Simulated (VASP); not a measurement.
# WS2 in VASP: notebook

The runs below take WS2 through single point, with PBEsol.

Program: VASP 6.6.1. These are calculated values, not measurements. Logs are shortened: lines on timing, memory, paths and dates and some standing lists are left out, and cuts for length are marked.

## (1) The cell of the first run

The cell holds a slab with vacuum, 6 atoms: a = 3.183 Å, b = 3.183 Å, c = 23.669 Å, α = 90.00°, β = 90.00°, γ = 120.00°.

## (2) Single point, PBEsol

Input file INCAR:

```
SYSTEM = WS2
ALGO = Normal
EDIFF = 1E-6
ENCUT = 500
GGA = PS
GGA_COMPAT = .False.
ISIF = 2
ISMEAR = -1
LASPH = .True.
LCHARG = .False.
LREAL = .False.
LWAVE = .False.
NBANDS = 35
NELM = 120
PREC = Accurate
SIGMA = 0.1
```

Input file KPOINTS:

```
k-points
0
Gamma
  3 3 1
  0 0 0
```

Input file POSCAR:

```
WS2
1.0
    3.1832085600      0.0000000000      0.0000000000
   -1.5916042800      2.7567394800      0.0000000000
    0.0000000000      0.0000000000     23.6687632500
W S
2 4
Direct
    0.3333333333      0.6666666667      0.6373175400
    0.6666666667      0.3333333333      0.3626824600
    0.3333333333      0.6666666667      0.2968161100
    0.6666666667      0.3333333333      0.5714418300
    0.3333333333      0.6666666667      0.4285581700
    0.6666666667      0.3333333333      0.7031838900
```

Potentials or basis: VASP PAW PBE potentials, release 64 (W_sv, S).

The run is started by

```console
$ cat potpaw_PBE.64/W_sv/POTCAR potpaw_PBE.64/S/POTCAR > POTCAR
$ mpirun -np 1 vasp_std > vasp.out
```

OUTCAR:

```text
SYSTEM = WS2
   EDIFF = 1E-6
   ENCUT = 500
   GGA = PS
   ISIF = 2
   ISMEAR = -1
   LASPH = .True.
   LREAL = .False.
   NELM = 120
   PREC = Accurate

 ion  position               nearest neighbor table
   1  0.333  0.667  0.637-   6 2.41   6 2.41   6 2.41   4 2.41   4 2.41   4 2.41
   2  0.667  0.333  0.363-   3 2.41   3 2.41   3 2.41   5 2.41   5 2.41   5 2.41
   3  0.333  0.667  0.297-   2 2.41   2 2.41   2 2.41
   4  0.667  0.333  0.571-   1 2.41   1 2.41   1 2.41
   5  0.333  0.667  0.429-   2 2.41   2 2.41   2 2.41
   6  0.667  0.333  0.703-   1 2.41   1 2.41   1 2.41

  LATTYP: Found a hexagonal cell.
 ALAT       =     3.1832085600
 C/A-ratio  =     7.4355050270

  Lattice vectors:

 A1 = (   3.1832085600,   0.0000000000,   0.0000000000)
 A2 = (  -1.5916042800,   2.7567394800,   0.0000000000)
 A3 = (   0.0000000000,   0.0000000000,  23.6687632500)

Analysis of symmetry for initial positions (statically):
=====================================================================
 Subroutine PRICEL returns:
 Original cell was already a primitive cell.

 Routine SETGRP: Setting up the symmetry group for a
 hexagonal supercell.

 Subroutine GETGRP returns: Found 12 space group operations
 (whereof 12 operations were pure point group operations)
 out of a pool of 24 trial point group operations.

The static configuration has the point symmetry D_3d.

Analysis of symmetry for dynamics (positions and initial velocities):
=====================================================================
 Subroutine PRICEL returns:
 Original cell was already a primitive cell.

 Routine SETGRP: Setting up the symmetry group for a
 hexagonal supercell.

 Subroutine GETGRP returns: Found 12 space group operations
 (whereof 12 operations were pure point group operations)
 out of a pool of 24 trial point group operations.

The dynamic configuration has the point symmetry D_3d.

 Subroutine INISYM returns: Found 12 space group operations
 (whereof 12 operations are pure point group operations),
 and found     1 'primitive' translations

----------------------------------------------------------------------------------------

                                     Primitive cell

  volume of cell :     207.6999

  direct lattice vectors                    reciprocal lattice vectors
     3.183208560  0.000000000  0.000000000     0.314148439  0.181373686  0.000000000
    -1.591604280  2.756739480  0.000000000     0.000000000  0.362747371  0.000000000
     0.000000000  0.000000000 23.668763250     0.000000000  0.000000000  0.042249778

  length of vectors
     3.183208560  3.183208561 23.668763250     0.362747372  0.362747371  0.042249778

  position of ions in fractional coordinates (direct lattice)
     0.333333333  0.666666667  0.637317540
     0.666666667  0.333333333  0.362682460
     0.333333333  0.666666667  0.296816110
     0.666666667  0.333333333  0.571441830
     0.333333333  0.666666667  0.428558170
     0.666666667  0.333333333  0.703183890

  ion indices of the primitive-cell ions
   primitive index   ion index
                 1           1
                 2           2
                 3           3
                 4           4
                 5           5
                 6           6

----------------------------------------------------------------------------------------

 KPOINTS: k-points

Automatic generation of k-mesh.
 Grid dimensions read from file:
 generate k-points for:    3    3    1

 Generating k-lattice:

  Cartesian coordinates                     Fractional coordinates (reciprocal lattice)
     0.104716146  0.060457895  0.000000000     0.333333333  0.000000000  0.000000000
     0.000000000  0.120915790  0.000000000     0.000000000  0.333333333  0.000000000
     0.000000000  0.000000000  0.042249778     0.000000000  0.000000000  1.000000000

  Length of vectors
     0.120915791  0.120915790  0.042249778

  Shift w.r.t. Gamma in fractional coordinates (k-lattice)
     0.000000000  0.000000000  0.000000000

 Subroutine IBZKPT returns following result:
 ===========================================

 Found      3 irreducible k-points:

 Following reciprocal coordinates:
            Coordinates               Weight
  0.000000  0.000000  0.000000      1.000000
  0.333333 -0.000000  0.000000      6.000000
  0.333333  0.333333  0.000000      2.000000
   k-points           NKPTS =      3   k-points in BZ     NKDIM =      3   number of bands    NBANDS=     35
   number of dos      NEDOS =    301   number of ions     NIONS =      6
   total plane-waves  NPLWV = 103680
   dimension x,y,z NGX =    24 NGY =   24 NGZ =  180
   dimension x,y,z NGXF=    48 NGYF=   48 NGZF=  360
   ions per type =               2   4
   NGX,Y,Z   is equivalent  to a cutoff of  12.53, 12.53, 12.64 a.u.
   NGXF,Y,Z  is equivalent  to a cutoff of  25.07, 25.07, 25.29 a.u.
 SYSTEM =  WS2
   PREC   = accura    normal or accurate (medium, high low for compatibility)
   ISTART =      0    job   : 0-new  1-cont  2-samecut
   ICHARG =      2    charge: 1-file 2-atom 10-const
   ISPIN  =      1    spin polarized calculation?
   LNONCOLLINEAR =      F non collinear calculations
   LSORBIT =      F    spin-orbit coupling
   LASPH  =      T    aspherical Exc in radial PAW
   ENCUT  =  500.0 eV  36.75 Ry    6.06 a.u.   5.80  5.80 43.15*2*pi/ulx,y,z
   NELM   =    120;   NELMIN=  2; NELMDL= -5     # of ELM steps
   EDIFF  = 0.1E-05   stopping-criterion for ELM
   LREAL  =      F    real-space projection
   EDIFFG = 0.1E-04   stopping-criterion for IOM
   NSW    =      0    number of steps for IOM
   IBRION =     -1    ionic relax: 0-MD 1-quasi-New 2-CG
   NFREE  =      0    steps in history (QN), initial steepest desc. (CG)
   ISIF   =      2    stress and relaxation
   ISYM   =      2    0-nonsym 1-usesym 2-fastsym
   POTIM  = 0.5000    time-step for ionic-motion
   TEBEG  =    0.0;   TEEND  =   0.0 temperature during run
   PSTRESS=    0.0 pullay stress
   NELECT =      52.0000    total number of electrons
   NUPDOWN=      -1.0000    fix difference up-down
   EMIN   =  10.00;   EMAX   =-10.00  energy-range for DOS
   EFERMI =   0.00;   METHOD = LEGACY
   ISMEAR =    -1;   SIGMA  =   0.10  broadening in eV -4-tet -1-fermi 0-gaus
   EFERMI_NEDOS =   21; number of points for ismear=-14 and -15
   IALGO  =     38    algorithm
   IMIX   =      4    mixing-type and parameters
     AMIX     =   0.40;   BMIX     =  1.00
     AMIX_MAG =   1.60;   BMIX_MAG =  1.00
  volume/ion in A,a.u.               =      34.62       233.60
  Fermi-wavevector in a.u.,A,eV,Ry     =   1.031804  1.949827 14.485024  1.064619
  Thomas-Fermi vector in A             =   2.165970
   LORBIT       =      0    0 simple, 1 ext, 2 COOP (PROOUT), +10 PAW based schemes
   GGA     = PS    functional components
   LHFCALC =     F    Hartree Fock is set to
   AEXX    =    0.0000 exact exchange contribution
   IVDW    =     0    specifies the selected vdW correction
   LEPSILON=     F    determine dielectric tensor
   LRPA    =     F    only Hartree local field effects (RPA)
 non-spin polarized calculation
  energy-cutoff  :      500.00
  volume of cell :      207.70
 maximum number of plane-waves:      5284
 NGX is ok and might be reduce to    24

 number of electron      52.0000000 magnetization

 Free energy of the ion-electron system (eV)
  ---------------------------------------------------
  ext. energy  EPLUGINS =         0.00000000
  ---------------------------------------------------
  free energy    TOTEN  =       -50.44188163 eV

  energy without entropy =      -50.44140443  energy(sigma->0) =      -50.44164303

 E-fermi :   1.6590     XC(G=0):  -6.1962

 val. band max:        0.9578261389   @ k =   0.0000   0.0000   0.0000
 cond. band min:       2.4697816899   @ k =   0.3333   0.3333   0.0000
 fundamental gap:      1.5119555511
 Fermi energy:         1.6590289726

 k-point     1 :       0.0000    0.0000    0.0000
  band No.  band energies     occupation
      1     -73.2077      2.00000
      2     -73.2077      2.00000
      3     -37.5230      2.00000
      4     -37.5230      2.00000
      5     -37.2787      2.00000
      6     -37.2787      2.00000
      7     -37.2787      2.00000
      8     -37.2787      2.00000
      9     -14.1511      2.00000
     10     -14.0943      2.00000
     11     -12.5116      2.00000
     12     -12.3995      2.00000
     13      -5.9046      2.00000
     14      -5.5765      2.00000
     15      -2.1998      2.00000
     16      -2.1998      2.00000
     17      -2.1966      2.00000
     18      -2.1966      2.00000
     19      -1.8427      2.00000
     20      -1.0504      2.00000
     21      -0.9933      2.00000
     22      -0.9933      2.00000
     23      -0.9817      2.00000
     24      -0.9817      2.00000
     25       0.4680      1.99999
     26       0.9578      1.99820
     27       3.5495      0.00000
     28       3.5495      0.00000
     29       3.5520      0.00000
     30       3.5520      0.00000
     31       3.7362      0.00000
     32       3.7362      0.00000
     33       3.7802      0.00000
     34       3.7802      0.00000
     35       5.7002      0.00000

 k-point     2 :       0.3333   -0.0000    0.0000
  band No.  band energies     occupation
      1     -73.1951      2.00000
      2     -73.1951      2.00000
      3     -37.5326      2.00000
      4     -37.5326      2.00000
      5     -37.4765      2.00000
      6     -37.4765      2.00000
      7     -37.3384      2.00000
      8     -37.3384      2.00000
      9     -12.6606      2.00000
     10     -12.6135      2.00000
     11     -11.9557      2.00000
     12     -11.8954      2.00000
     13      -5.2127      2.00000
     14      -5.1148      2.00000
     15      -4.0712      2.00000
     16      -3.8941      2.00000
     17      -3.8591      2.00000
     18      -3.7048      2.00000
     19      -2.4556      2.00000
     20      -2.4371      2.00000
     21      -1.3725      2.00000
     22      -1.1515      2.00000
     23      -0.9889      2.00000
     24      -0.9592      2.00000
     25      -0.5673      2.00000
     26      -0.4817      2.00000
     27       3.1412      0.00000
     28       3.2664      0.00000
     29       3.3084      0.00000
     30       3.4480      0.00000
     31       4.2005      0.00000
     32       4.5113      0.00000
     33       5.1227      0.00000
     34       5.2231      0.00000
     35       7.1550      0.00000

 k-point     3 :       0.3333    0.3333    0.0000
  band No.  band energies     occupation
      1     -73.1887      2.00000
      2     -73.1887      2.00000
      3     -37.5308      2.00000
      4     -37.5308      2.00000
      5     -37.4962      2.00000
      6     -37.4962      2.00000
      7     -37.4531      2.00000
      8     -37.4531      2.00000
      9     -11.6579      2.00000
     10     -11.6579      2.00000
     11     -11.5441      2.00000
     12     -11.5441      2.00000
     13      -5.1760      2.00000
     14      -5.1337      2.00000
     15      -4.7672      2.00000
     16      -4.7672      2.00000
     17      -3.9041      2.00000
     18      -3.8378      2.00000
     19      -3.2770      2.00000
     20      -3.2770      2.00000
     21      -2.6233      2.00000
     22      -2.6233      2.00000
     23      -1.6993      2.00000
     24      -1.6993      2.00000
     25       0.6756      1.99989
     26       0.7349      1.99981
     27       2.4698      0.00060
     28       2.4698      0.00060
     29       3.7983      0.00000
     30       4.2169      0.00000
     31       4.7710      0.00000
     32       4.7710      0.00000
     33       6.2092      0.00000
     34       6.2092      0.00000
     35       7.3866      0.00000

------------------------ aborting loop because EDIFF is reached ----------------------------------------

  FORCE on cell =-STRESS in cart. coord.  units (eV):
  Direction    XX          YY          ZZ          XY          YZ          ZX
  --------------------------------------------------------------------------------------
  -------------------------------------------------------------------------------------
  Total       -2.1072697     -2.1072697     -1.6871232     -0.0000000      0.0000000      0.0000000
  in kB      -16.2552751    -16.2552751    -13.0143054     -0.0000000      0.0000000      0.0000000
  external PRESSURE =     -15.1749518 kB  Pullay stress =       0.0000000 kB

 VOLUME and BASIS-vectors are now :
 -----------------------------------------------------------------------------
  energy-cutoff  :      500.00
  volume of cell :      207.70
      direct lattice vectors                 reciprocal lattice vectors
     3.183208560  0.000000000  0.000000000     0.314148439  0.181373686  0.000000000
    -1.591604280  2.756739480  0.000000000     0.000000000  0.362747371  0.000000000
     0.000000000  0.000000000 23.668763250     0.000000000  0.000000000  0.042249778

 POSITION                                       TOTAL-FORCE (eV/Angst)
 -----------------------------------------------------------------------------------
     -0.00000      1.83783     15.08452        -0.000000      0.000000      0.029474
      1.59160      0.91891      8.58425        -0.000000     -0.000000     -0.029474
     -0.00000      1.83783      7.02527         0.000000      0.000000      0.283007
      1.59160      0.91891     13.52532         0.000000     -0.000000      0.267765
     -0.00000      1.83783     10.14344         0.000000      0.000000     -0.267765
      1.59160      0.91891     16.64349        -0.000000     -0.000000     -0.283007
 -----------------------------------------------------------------------------------
    total drift:                                0.000000     -0.000000      0.000000

  FREE ENERGIE OF THE ION-ELECTRON SYSTEM (eV)
  ---------------------------------------------------
  free  energy   TOTEN  =       -50.4418816323 eV

  energy  without entropy=      -50.4414044279  energy(sigma->0) =      -50.44164303
```

Wall time 46 s (1 thread of Intel Xeon (Emerald Rapids), shared host); peak memory 0.3 GiB.

What came out:

| Property | Result |
| --- | --- |
| Free energy | -50.4419 eV |
| Largest force | 0.283 eV/Å |
| Band gap on the k mesh | 1.51 eV (least direct gap 1.73 eV) |

Forces on the atoms (eV/Å):
```
W    0.000  0.000  0.029
W    0.000  0.000 -0.029
S    0.000  0.000  0.283
S    0.000  0.000  0.268
S    0.000  0.000 -0.268
S    0.000  0.000 -0.283
```

Caveat: the k points lie up to 0.76 Å⁻¹ apart; there is no dipole correction, which matters where the two faces differ; the PAW data sets were made with another functional, which shifts forces and pressure a little; spin-orbit coupling is left out, which moves the levels of the heavy elements.

## (3) Single point, PBEsol

Input file INCAR:

```
PREC     = Accurate       # precision mode
ENCUT    = 500            # plane-wave cutoff, eV
EDIFF    = 1E-6           # SCF threshold, eV
ISMEAR   = -1             # smearing method
SIGMA    = 0.1            # smearing width, eV
LREAL    = False          # projectors in reciprocal space
LASPH    = True           # aspherical terms in the spheres
NELM     = 120            # most SCF steps
ALGO     = Normal         # electronic algorithm
ISIF     = 2              # what is computed and relaxed
LWAVE    = False          # write WAVECAR
LCHARG   = True           # write CHGCAR
GGA      = PS             # functional
LELF     = True           # ELF
LVHAR    = True         
NBANDS   = 35             # bands
GGA_COMPAT= False
```

Input file KPOINTS:

```
regular mesh
0
Gamma
  4 4 1
```

POSCAR is that of step 2.

Potentials or basis: VASP PAW PBE potentials, release 64 (W_sv, S).

The run is started by

```console
$ cat potpaw_PBE.64/W_sv/POTCAR potpaw_PBE.64/S/POTCAR > POTCAR
$ mpirun -np 1 vasp_std > vasp.out
```

It took 48 s on 1 thread of Intel Xeon 8481C, shared host; peak memory 0.3 GiB.

The run converged. Its results:

- Free energy: -50.6071 eV
- Largest force: 0.152 eV/Å
- Band gap on the k mesh: 1.87 eV (least direct gap 2.58 eV)

Forces in eV/Å, atoms in the order of the input:
```
W    0.000  0.000  0.014
W    0.000  0.000 -0.014
S    0.000  0.000  0.152
S    0.000  0.000  0.121
S    0.000  0.000 -0.121
S    0.000  0.000 -0.152
```

Levels at points of the mesh, in eV from the valence-band top:
| k point | band 23 | band 24 | band 25 | band 26 | band 27 | band 28 | band 29 | band 30 |
| --- | --- | --- | --- | --- | --- | --- | --- | --- |
| (0.00, 0.00, 0.00) | -1.96 | -1.96 | -0.49 | 0.00 | 2.58 | 2.58 | 2.58 | 2.58 |
| (0.50, 0.00, 0.00) | -1.62 | -1.57 | -1.28 | -1.23 | 2.53 | 2.54 | 2.95 | 3.04 |

Caveat: the k points lie up to 0.57 Å⁻¹ apart; there is no dipole correction, which matters where the two faces differ; the PAW data sets were made with another functional, which shifts forces and pressure a little; spin-orbit coupling is left out, which moves the levels of the heavy elements.

## (4) Single point, PBEsol

Input file INCAR:

```
PREC     = Accurate       # precision mode
ENCUT    = 500            # plane-wave cutoff, eV
EDIFF    = 1E-6           # SCF threshold, eV
ISMEAR   = -1             # smearing method
SIGMA    = 0.1            # smearing width, eV
LREAL    = F              # projectors in reciprocal space
LASPH    = T              # aspherical terms in the spheres
NELM     = 120            # most SCF steps
ALGO     = Normal         # electronic algorithm
ISIF     = 2              # what is computed and relaxed
LWAVE    = F              # write WAVECAR
LCHARG   = F              # write CHGCAR
GGA      = PS             # functional
NBANDS   = 35             # bands
GGA_COMPAT= F
```

Input file KPOINTS:

```
Automatic mesh
0
Gamma
  8 8 1
```

POSCAR is that of step 3.

The run is started by

```console
$ cat potpaw_PBE.64/W_sv/POTCAR potpaw_PBE.64/S/POTCAR > POTCAR
$ mpirun -np 1 vasp_std > vasp.out
```

Wall time 1.7 min (1 thread of Intel Xeon 8481C, shared host); peak memory 0.33 GiB.

The run converged. Its results:

```yaml
Free_energy: -50.4956 eV
Largest_force: 0.093 eV/Å
Band_gap_on_the_k_mesh: 1.71 eV (least direct gap 2.22 eV)
```

Forces in eV/Å, atoms in the order of the input:
```
W    0.000  0.000  0.007
W    0.000  0.000 -0.007
S    0.000  0.000  0.093
S    0.000  0.000  0.068
S    0.000  0.000 -0.068
S    0.000  0.000 -0.093
```

Levels at points of the mesh, in eV from the valence-band top:
| k point | band 23 | band 24 | band 25 | band 26 | band 27 | band 28 | band 29 | band 30 |
| --- | --- | --- | --- | --- | --- | --- | --- | --- |
| (0.00, 0.00, 0.00) | -1.96 | -1.96 | -0.49 | 0.00 | 2.58 | 2.58 | 2.58 | 2.58 |
| (0.50, 0.00, 0.00) | -1.62 | -1.57 | -1.28 | -1.23 | 2.52 | 2.53 | 2.94 | 3.03 |

Caveat: there is no dipole correction, which matters where the two faces differ; the PAW data sets were made with another functional, which shifts forces and pressure a little; spin-orbit coupling is left out, which moves the levels of the heavy elements.

## (5) Overview

```tsv
k mesh	gap on the mesh (eV)	largest force (eV/Å)
3 × 3 × 1	1.51	0.28
4 × 4 × 1	1.87	0.15
8 × 8 × 1	1.71	0.09
```

Alike in all rows: task single point; level PBEsol; potentials or basis VASP PAW PBE potentials, release 64 (W_sv, S); no spin polarisation; cell as given; cutoff (eV) 500; smearing fermi-dirac 0.1 eV.

Caveats: some runs use coarse meshes; there is no dipole correction, which matters where the two faces differ; the PAW data sets were made with another functional, which shifts forces and pressure a little; spin-orbit coupling is left out, which moves the levels of the heavy elements.

Total energies depend on the potentials used, so only differences within one code and one set of settings carry meaning.
